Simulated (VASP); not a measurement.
# B (Im-3m) in VASP: notebook, part 2 of 2

VASP 6.6.1.

## 4. Relaxation of cell and atoms, PBE

This run uses another cell than the first one, of 6.32 Å³/atom.

Input file INCAR:

```
SYSTEM = B
PREC     = Accurate       ! precision mode
ENCUT    = 500            ! plane-wave cutoff, eV
EDIFF    = 1E-7           ! SCF threshold, eV
ISMEAR   = 0              ! smearing method
SIGMA    = 0.1            ! smearing width, eV
LREAL    = .FALSE.        ! projectors in reciprocal space
LASPH    = .TRUE.         ! aspherical terms in the spheres
NELM     = 120            ! most SCF steps
ALGO     = Normal         ! electronic algorithm
ISIF     = 3              ! what is computed and relaxed
LWAVE    = .FALSE.        ! write WAVECAR
LCHARG   = .FALSE.        ! write CHGCAR
GGA      = PE             ! functional
IBRION   = 2              ! ionic algorithm
NSW      = 90             ! ionic steps
EDIFFG   = -0.04          ! ionic threshold
GGA_COMPAT= .FALSE.      
NELMIN   = 4
```

Input file KPOINTS:

```
Automatic mesh
0
G
  8 8 8
  0 0 0
```

Input file POSCAR:

```
B
1.0
   -1.6800000000      1.6800000000      1.6800000000
    1.6800000000     -1.6800000000      1.6800000000
    1.6800000000      1.6800000000     -1.6800000000
B
3
Direct
    0.5000000000      0.0000000000      0.5000000000
    0.5000000000      0.5000000000      0.0000000000
    0.0000000000      0.5000000000      0.5000000000
```

Potentials or basis: VASP PAW PBE potentials, release 64 (B).

Command:

```bash
cat potpaw_PBE.64/B/POTCAR > POTCAR
mpirun -np 1 vasp_std > vasp.out
```

OUTCAR:

```text
SYSTEM = B
   PREC = Accurate
   ENCUT = 500
   EDIFF = 1E-7
   ISMEAR = 0
   LREAL = .FALSE.
   LASPH = .TRUE.
   NELM = 120
   ISIF = 3
   GGA = PE
   IBRION = 2
   NSW = 90
   EDIFFG = -0.04
   NELMIN = 4

 ion  position               nearest neighbor table
   1  0.500  0.000  0.500-   2 1.68   3 1.68   2 1.68   3 1.68
   2  0.500  0.500  0.000-   1 1.68   3 1.68   1 1.68   3 1.68
   3  0.000  0.500  0.500-   1 1.68   2 1.68   2 1.68   1 1.68

  LATTYP: Found a body centered cubic cell.
 ALAT       =     3.3600000000

  Lattice vectors:

 A1 = (  -1.6800000000,   1.6800000000,   1.6800000000)
 A2 = (   1.6800000000,  -1.6800000000,   1.6800000000)
 A3 = (   1.6800000000,   1.6800000000,  -1.6800000000)

Analysis of symmetry for initial positions (statically):
=====================================================================
 Subroutine PRICEL returns:
 Original cell was already a primitive cell.

 Routine SETGRP: Setting up the symmetry group for a
 body centered cubic supercell.

 Subroutine GETGRP returns: Found 48 space group operations
 (whereof 48 operations were pure point group operations)
 out of a pool of 48 trial point group operations.

The static configuration has the point symmetry O_h .

Analysis of symmetry for dynamics (positions and initial velocities):
=====================================================================
 Subroutine PRICEL returns:
 Original cell was already a primitive cell.

 Routine SETGRP: Setting up the symmetry group for a
 body centered cubic supercell.

 Subroutine GETGRP returns: Found 48 space group operations
 (whereof 48 operations were pure point group operations)
 out of a pool of 48 trial point group operations.

The dynamic configuration has the point symmetry O_h .

 Subroutine INISYM returns: Found 48 space group operations
 (whereof 48 operations are pure point group operations),
 and found     1 'primitive' translations

----------------------------------------------------------------------------------------

                                     Primitive cell

  volume of cell :      18.9665

  direct lattice vectors                    reciprocal lattice vectors
    -1.680000000  1.680000000  1.680000000     0.000000000  0.297619048  0.297619048
     1.680000000 -1.680000000  1.680000000     0.297619048  0.000000000  0.297619048
     1.680000000  1.680000000 -1.680000000     0.297619048  0.297619048  0.000000000

  length of vectors
     2.909845357  2.909845357  2.909845357     0.420896894  0.420896894  0.420896894

  position of ions in fractional coordinates (direct lattice)
     0.500000000  0.000000000  0.500000000
     0.500000000  0.500000000  0.000000000
     0.000000000  0.500000000  0.500000000

  ion indices of the primitive-cell ions
   primitive index   ion index
                 1           1
                 2           2
                 3           3

----------------------------------------------------------------------------------------

 KPOINTS: Automatic mesh

[... 51 lines left out ...]
   total plane-waves  NPLWV =  13824
   dimension x,y,z NGX =    24 NGY =   24 NGZ =   24
   dimension x,y,z NGXF=    48 NGYF=   48 NGZF=   48
   ions per type =               3
   NGX,Y,Z   is equivalent  to a cutoff of  13.71, 13.71, 13.71 a.u.
   NGXF,Y,Z  is equivalent  to a cutoff of  27.42, 27.42, 27.42 a.u.
 SYSTEM =  B
   PREC   = accura    normal or accurate (medium, high low for compatibility)
   ISTART =      0    job   : 0-new  1-cont  2-samecut
   ICHARG =      2    charge: 1-file 2-atom 10-const
   ISPIN  =      1    spin polarized calculation?
   LNONCOLLINEAR =      F non collinear calculations
   LSORBIT =      F    spin-orbit coupling
   LASPH  =      T    aspherical Exc in radial PAW
   ENCUT  =  500.0 eV  36.75 Ry    6.06 a.u.   5.31  5.31  5.31*2*pi/ulx,y,z
   NELM   =    120;   NELMIN=  4; NELMDL= -5     # of ELM steps
   EDIFF  = 0.1E-06   stopping-criterion for ELM
   LREAL  =      F    real-space projection
   EDIFFG = -.4E-01   stopping-criterion for IOM
   NSW    =     90    number of steps for IOM
   IBRION =      2    ionic relax: 0-MD 1-quasi-New 2-CG
   NFREE  =      1    steps in history (QN), initial steepest desc. (CG)
   ISIF   =      3    stress and relaxation
   ISYM   =      2    0-nonsym 1-usesym 2-fastsym
   POTIM  = 0.5000    time-step for ionic-motion
   TEBEG  =    0.0;   TEEND  =   0.0 temperature during run
   PSTRESS=    0.0 pullay stress
   NELECT =       9.0000    total number of electrons
   NUPDOWN=      -1.0000    fix difference up-down
   EMIN   =  10.00;   EMAX   =-10.00  energy-range for DOS
   EFERMI =   0.00;   METHOD = LEGACY
   ISMEAR =     0;   SIGMA  =   0.10  broadening in eV -4-tet -1-fermi 0-gaus
   EFERMI_NEDOS =   21; number of points for ismear=-14 and -15
   IALGO  =     38    algorithm
   IMIX   =      4    mixing-type and parameters
     AMIX     =   0.40;   BMIX     =  1.00
     AMIX_MAG =   1.60;   BMIX_MAG =  1.00
  volume/ion in A,a.u.               =       6.32        42.66
  Fermi-wavevector in a.u.,A,eV,Ry     =   1.276908  2.413007 22.184230  1.630495
  Thomas-Fermi vector in A             =   2.409538
   LORBIT       =      0    0 simple, 1 ext, 2 COOP (PROOUT), +10 PAW based schemes
   GGA     = PE    functional components
   LHFCALC =     F    Hartree Fock is set to
   AEXX    =    0.0000 exact exchange contribution
   IVDW    =     0    specifies the selected vdW correction
   LEPSILON=     F    determine dielectric tensor
   LRPA    =     F    only Hartree local field effects (RPA)
 conjugate gradient relaxation of ions
 non-spin polarized calculation
 Gauss-broadening in eV      SIGMA  =   0.10
  energy-cutoff  :      500.00
  volume of cell :       18.97
 maximum number of plane-waves:       496
 NGX is ok and might be reduce to    24
   NGX = 11   NGY = 11   NGZ = 11

--------------------------------------- Ionic step        1  -------------------------------------------

 number of electron       9.0000000 magnetization

 Free energy of the ion-electron system (eV)
  ---------------------------------------------------
  ext. energy  EPLUGINS =         0.00000000
  ---------------------------------------------------
  free energy    TOTEN  =       -16.33796491 eV

  energy without entropy =      -16.32990424  energy(sigma->0) =      -16.33393458

------------------------ aborting loop because EDIFF is reached ----------------------------------------

  FORCE on cell =-STRESS in cart. coord.  units (eV):
  Direction    XX          YY          ZZ          XY          YZ          ZX
  --------------------------------------------------------------------------------------
  -------------------------------------------------------------------------------------
  Total        6.0806791      6.0806791      6.0806791      0.0000000      0.0000000      0.0000000
  in kB      513.6589165    513.6589165    513.6589165      0.0000000      0.0000000      0.0000000
  external PRESSURE =     513.6589165 kB  Pullay stress =       0.0000000 kB
[... 61 lines left out ...]
--------------------------------------- Ionic step        3  -------------------------------------------

 number of electron       9.0000000 magnetization

 Free energy of the ion-electron system (eV)
  ---------------------------------------------------
  ext. energy  EPLUGINS =         0.00000000
  ---------------------------------------------------
  free energy    TOTEN  =       -16.86398735 eV

  energy without entropy =      -16.85783534  energy(sigma->0) =      -16.86091135

 E-fermi :   6.5933     XC(G=0): -11.6895

 val. band max:        6.5247232289   @ k =  -0.2500   0.3750   0.1250
 cond. band min:       6.6137550856   @ k =   0.3750   0.0000   0.0000
 fundamental gap:      0.0890318567
 Fermi energy:         6.5932736778

 k-point     1 :       0.0000    0.0000    0.0000
  band No.  band energies     occupation
      1      -8.9223      2.00000
      2       4.1445      2.00000
      3       4.1445      2.00000
      4       4.1445      2.00000
      5      10.0929      0.00000
      6      10.0929      0.00000
      7      10.0930      0.00000
      8      13.2735      0.00000
[... 243 lines left out ...]
 k-point    24 :      -0.3750    0.3750    0.2500
  band No.  band energies     occupation
      1      -5.1971      2.00000
      2      -0.8594      2.00000
      3       0.5511      2.00000
      4       2.3535      2.00000
      5       5.1857      2.00000
      6       9.8711      0.00000
      7      10.7723      0.00000
      8      11.8067      0.00000

 [... further k-points ...]

------------------------ aborting loop because EDIFF is reached ----------------------------------------

  FORCE on cell =-STRESS in cart. coord.  units (eV):
  Direction    XX          YY          ZZ          XY          YZ          ZX
  --------------------------------------------------------------------------------------
  -------------------------------------------------------------------------------------
  Total        0.0021242      0.0021242      0.0021242     -0.0000000      0.0000000     -0.0000000
  in kB        0.1498002      0.1498002      0.1498002     -0.0000000      0.0000000     -0.0000000
  external PRESSURE =       0.1498002 kB  Pullay stress =       0.0000000 kB
[... 18 lines left out ...]
  FREE ENERGIE OF THE ION-ELECTRON SYSTEM (eV)
  ---------------------------------------------------
  free  energy   TOTEN  =       -16.8639873541 eV

  energy  without entropy=      -16.8578353439  energy(sigma->0) =      -16.86091135

 reached required accuracy - stopping structural energy minimisation
```

Wall time 9.3 s (1 thread of Intel Xeon 8481C, shared host); peak memory 0.13 GiB.

What came out:

| Item | Value |
| --- | --- |
| Free energy | -16.8640 eV |
| Relaxed volume | 7.57 Å³/atom |
| Relaxed cell | a = 3.090 Å, b = 3.090 Å, c = 3.090 Å, α = 109.47°, β = 109.47°, γ = 109.47° |
| Space group after relaxing (to 0.1 Å) | Im-3m (No. 229) |
| Energy gained by relaxing | 175.3 meV/atom |
| Ionic steps | 3 |
| Pressure after relaxing | 0.0 GPa |
| Band gap on the k mesh | zero (an odd number of electrons rules out a gap without spin polarisation) |

Step by step:
```tsv
step	energy change (eV)	largest force (eV/Å)	pressure (GPa)	volume (Å³)
1	0.0000	0.0000	51.37	18.97
2	-0.3882	0.0000	-17.26	25.09
3	-0.5260	0.0000	0.01	22.72
```

Final structure:
```
B
1.0
    -1.78421    1.78421    1.78421
     1.78421   -1.78421    1.78421
     1.78421    1.78421   -1.78421
B
3
Cartesian
  0.0000 1.7842 0.0000
  0.0000 0.0000 1.7842
  1.7842 0.0000 0.0000
```

Levels at points of the mesh, in eV from the Fermi level:
```csv
k point,band 1,band 2,band 3,band 4,band 5,band 6,band 7,band 8
"(0.00, 0.00, 0.00)",-15.52,-2.45,-2.45,-2.45,3.50,3.50,3.50,6.68
"(0.50, 0.00, 0.00)",-11.27,-10.51,-4.27,-1.66,-0.23,0.53,3.77,9.40
"(0.50, 0.50, 0.50)",-7.49,-7.49,-7.49,-5.97,-5.97,0.11,7.34,7.34
```

Caveat: the volume moved by over 15 % at a fixed basis, so the end points are rough; an odd number of electrons without spin polarisation forces a metal; a magnetic or distorted state may lie lower.

## 5. Summary

```csv
task,cell,k mesh,gap on the mesh (eV),pressure (GPa)
single point,"a = 3.089 Å, angles 109.5°, 3 atoms",18 × 18 × 18,none,0.0
relaxation of cell and atoms,"relaxed from a = 3.090 Å, angles 109.5°, 3 atoms",18 × 18 × 18,none,-0.2
relaxation of cell and atoms,"relaxed from a = 2.910 Å, angles 109.5°, 3 atoms",8 × 8 × 8,none,0.0
```

Alike in all rows: level PBE; potentials or basis VASP PAW PBE potentials, release 64 (B); no spin polarisation; cutoff (eV) 500; smearing gaussian 0.1 eV.

Caveats: an odd number of electrons without spin polarisation forces a metal; a magnetic or distorted state may lie lower; the relaxation stopped at its first step, so nothing moved (at least some runs); the volume moved by over 15 % at a fixed basis, so the end points are rough (at least some runs).

Total energies depend on the potentials used, so only differences within one code and one set of settings carry meaning.

The gap in the log of VASP goes by the Fermi energy; the results here count the filled bands.